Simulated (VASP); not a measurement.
Mg6ZrN, 8 atoms in the cell. The structure is cubic, space group Fm-3m (No. 225). Conventional cell: a = 8.688 Å, b = 8.688 Å, c = 8.688 Å, α = 90.00°, β = 90.00°, γ = 90.00°. Mg (site symmetry mmm) has 8 Mg at 3.07 Å and 2 Zr at 3.07 Å and 2 N at 3.07 Å within 4.0 Å. Within 4.0 Å of Zr (site symmetry m-3m) lie 12 Mg at 3.07 Å. Within 4.0 Å of N (site symmetry m-3m) lie 12 Mg at 3.07 Å. 

| Property | Result |
| --- | --- |
| Program | VASP 6.6.1 |
| Task | single point |
| Functional | PBE |
| Potentials or basis | VASP PAW PBE potentials, release 64 (Mg, Zr_sv, N) |
| Cutoff | 600 eV |
| k mesh | 4 × 4 × 4 |
| Occupations | gaussian, width 0.2 eV |
| Spin | no spin polarisation |
| Dipole correction | no |
| Further INCAR settings | ALGO = Normal; EDIFF = 1e-06; NBANDS = 24 |

Potentials or basis: VASP PAW PBE potentials, release 64 (Mg, Zr_sv, N).

Command:

```sh
$ cat potpaw_PBE.64/Mg/POTCAR potpaw_PBE.64/Zr_sv/POTCAR potpaw_PBE.64/N/POTCAR > POTCAR
$ mpirun -np 1 vasp_std > vasp.out
```

Hardware: 1 thread of Intel Xeon 8481C, with other jobs on the host.

Task: Estimate the wall time of this run.

Result: It took 82 s on 1 thread of Intel Xeon 8481C (shared host), peak memory 0.36 GiB. Counts: scf iterations 18, k points 8.
